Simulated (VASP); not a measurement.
Set up this calculation in VASP 6.6.1, as the native input.

- Task: single point
- Functional: PBEsol
- Potentials or basis: VASP PAW PBE potentials, release 64 (Sc_sv, Al, N)
- Cutoff: 520 eV
- k mesh: 8 × 8 × 8
- Occupations: gaussian, width 0.01 eV
- Spin: no spin polarisation
- Dipole correction: no
- Further INCAR settings: LREAL = Auto; ALGO = Normal; EDIFF = 1e-06; NBANDS = 50

The structure of ScAl7N8 lies in POSCAR:

```
ScAl7N8
1.0
    3.1653422355     -0.0036692232      5.0137448911
    3.1653422355      0.0036692232     -5.0137448911
   -3.1653422355      5.4897603854     -0.0040086529
Sc Al N
1 7 8
Direct
    0.1556638927      0.1793505002      0.3350143899
    0.1596125158      0.1781115659      0.8337991460
    0.6567885040      0.6747032356      0.3314917365
    0.6556875831      0.6741866332      0.8337991460
    0.0750942936      0.5922159908      0.1642550416
    0.5720390478      0.0891607450      0.1642550416
    0.0733689281      0.5964306729      0.6697996041
    0.5772628532      0.0904778738      0.6677407299
    0.3745444127      0.9603194935      0.3348639032
    0.8687769427      0.4639844844      0.3327614241
    0.3671803344      0.9687823584      0.8327533836
    0.8639710282      0.4655730522      0.8327533836
    0.2875865871      0.3907517318      0.1592300577
    0.2858566626      0.3951608064      0.6810174721
    0.7684783229      0.8716434677      0.1592300577
    0.7860880913      0.8811473882      0.6672354825
```

This cell differs from its parent crystal: atoms moved along the polar distortion.

The input as run:

INCAR

```
PREC     = Accurate       # precision mode
ENCUT    = 520            # plane-wave cutoff, eV
EDIFF    = 1E-6           # SCF threshold, eV
ISMEAR   = 0              # smearing method
SIGMA    = 0.01           # smearing width, eV
LREAL    = Auto         
LASPH    = T              # aspherical terms in the spheres
NELM     = 100            # most SCF steps
ALGO     = Normal         # electronic algorithm
ISIF     = 2              # what is computed and relaxed
LWAVE    = F              # write WAVECAR
LCHARG   = F              # write CHGCAR
GGA      = PS             # functional
NBANDS   = 50             # bands
```

KPOINTS

```
Automatic mesh
0
Gamma
  8 8 8
```

Potentials or basis: VASP PAW PBE potentials, release 64 (Sc_sv, Al, N).

Launch:

```console
$ cat potpaw_PBE.64/Sc_sv/POTCAR potpaw_PBE.64/Al/POTCAR potpaw_PBE.64/N/POTCAR > POTCAR
$ mpirun -np 1 vasp_std > vasp.out
```

Results of the run:

```yaml
Pressure: 1.9 GPa
Largest_force: 1.815 eV/Å
Band_gap_on_the_k_mesh: 3.36 eV
```

Caveat: the cell differs from its parent crystal (atoms moved along the polar distortion); the stress differs along the axes, from -10 to 8 GPa; the PAW data sets were made with another functional, which shifts forces and pressure a little.

Wall time 45 min on 1 thread of Oxide Virtual Turin-like Processor, on a shared host, peak memory 0.82 GiB.
